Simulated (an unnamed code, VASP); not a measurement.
**BeS: VASP beside the unnamed code**

INCAR

```
  PREC = Accurate
  ENCUT = 600
  EDIFF = 1E-6
  ISMEAR = -1
  SIGMA = 0.02
  LREAL = F
  LASPH = T
  NELM = 120
  ALGO = Normal
  ISIF = 2
  LWAVE = F
  LCHARG = F
  GGA = PS
  NBANDS = 11
  GGA_COMPAT = F
```

KPOINTS

```
Automatic mesh
0
Gamma
  3 3 3
```

The input POSCAR:

```
BeS
1.0
    2.9413850405      0.0000000000      0.0000000000
    0.0000000000      2.9413850405      0.0000000000
    0.0000000000      0.0000000000      2.9413850405
Be S
1 1
Direct
    0.0000000000      0.0000000000      0.0000000000
    0.5000000000      0.5000000000      0.5000000000
```

Input for the unnamed code:

```yaml
crystal:
  lattice:
    - [2.9413850405, 0.0, 0.0]
    - [0.0, 2.9413850405, 0.0]
    - [0.0, 0.0, 2.9413850405]
  atoms:
    - { symbol: Be, position: [0.0, 0.0, 0.0] }
    - { symbol: S, position: [0.5, 0.5, 0.5] }
kpoints:
  mp_grid: { grid: [3, 3, 3] }
hamiltonian:
  xc: pbesol
scf:
  occupations: { method: fermi_dirac, width: 0.02 }
  n_extra_bands: 4
output:
  forces: true
  stress: true
  eigenvalues: true
```

Alike in both runs: task single point; functional PBEsol; k mesh 3 × 3 × 3; occupations fermi-dirac, width 0.02 eV; no spin polarisation.

|  | VASP | unnamed code |
| --- | --- | --- |
| version | VASP 6.6.1 | unnamed code |
| potentials or method | VASP PAW PBE potentials, release 64 (Be, S) | plane waves |
| plane-wave cutoff (eV) | 600 | 420 |
| valence electrons in the cell | 8 | 8 |

VASP gave:

| Quantity | Value |
| --- | --- |
| pressure (GPa) | 8.5 |

Task: What did the unnamed code give for the same quantities?

Result: Pressure (GPa): 8.3.

VASP's potentials were made for PBE, not for PBEsol.

The k mesh is coarse, so the values compare programs but aren't converged.

Time and hardware:

|  | VASP | unnamed code |
| --- | --- | --- |
| wall time | not given | 0.29 s |
| run on | 1 core | 4 threads |
| processor | Intel Xeon 8259CL | Arm Neoverse V2 |
| launch command | `mpirun -np 1 vasp_std > vasp.out` | `dft run input.yaml --threads 4 --pin off --max-ram 3686MiB --backend cpu --events-out ev --progress --plain --runs-dir out` |

Each run was timed once on a host shared with other jobs, which can slow it. A time includes anything else that the run computed. The unnamed code was a development build.
